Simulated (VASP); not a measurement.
Write the native input for VASP 6.6.1 that does the following.

```
Task                   : single point
Functional             : PBE
Potentials or basis    : VASP PAW PBE potentials, release 64 (Eu, O)
Cutoff                 : 800 eV
k mesh                 : 16 × 16 × 16
Occupations            : fermi-dirac, width 0.0612256 eV
Spin                   : no spin polarisation
Dipole correction      : no
Second try             : not_converged
Further INCAR settings : ALGO = All; EDIFF = 1e-06; NBANDS = 27
```

The structure of Eu2O (antifluorite type) lies in POSCAR:

```
Eu2O
1.0
    0.0000000000      2.9624532103      2.9624532103
    2.9624532103      0.0000000000      2.9624532103
    2.9624532103      2.9624532103      0.0000000000
Eu O
2 1
Direct
    0.2500000000      0.2500000000      0.2500000000
    0.7500000000      0.7500000000      0.7500000000
    0.0000000000      0.0000000000      0.0000000000
```

These files were run (other wordings do the same):

INCAR

```
SYSTEM = Eu2O
PREC = Accurate ; ENCUT = 800
EDIFF = 1E-6 ; ISMEAR = -1
SIGMA = 0.06122561905347299 ; LREAL = .False.
LASPH = .True. ; NELM = 300
ALGO = All ; ISIF = 2
LWAVE = .False. ; LCHARG = .False.
GGA = PE ; NBANDS = 27
GGA_COMPAT = .False. ; LMAXMIX = 6
ISEARCH = 1 ; KPAR = 4
```

KPOINTS

```
regular mesh
0
Gamma
  16 16 16
  0 0 0
```

Potentials or basis: VASP PAW PBE potentials, release 64 (Eu, O).

Launch:

```bash
$ cat potpaw_PBE.64/Eu/POTCAR potpaw_PBE.64/O/POTCAR > POTCAR
$ mpirun -np 4 vasp_std > vasp.out
```

Results of the run:

```json
{
 "Pressure": "-2.8 GPa",
 "Band gap on the k mesh": "zero (bands 20 and 21 overlap by 0.09 eV)"
}
```

Caveat: spin-orbit coupling is left out, which moves the levels of the heavy elements; the run has no spin polarisation; semilocal functionals describe open f shells poorly, which spoils levels, moments and volumes.

It took 15 min on 4 MPI ranks on Intel(R) Xeon(R) Platinum 8375C CPU @ 2.90GHz (Ice Lake), on a shared host, peak memory 0.87 GiB a rank.
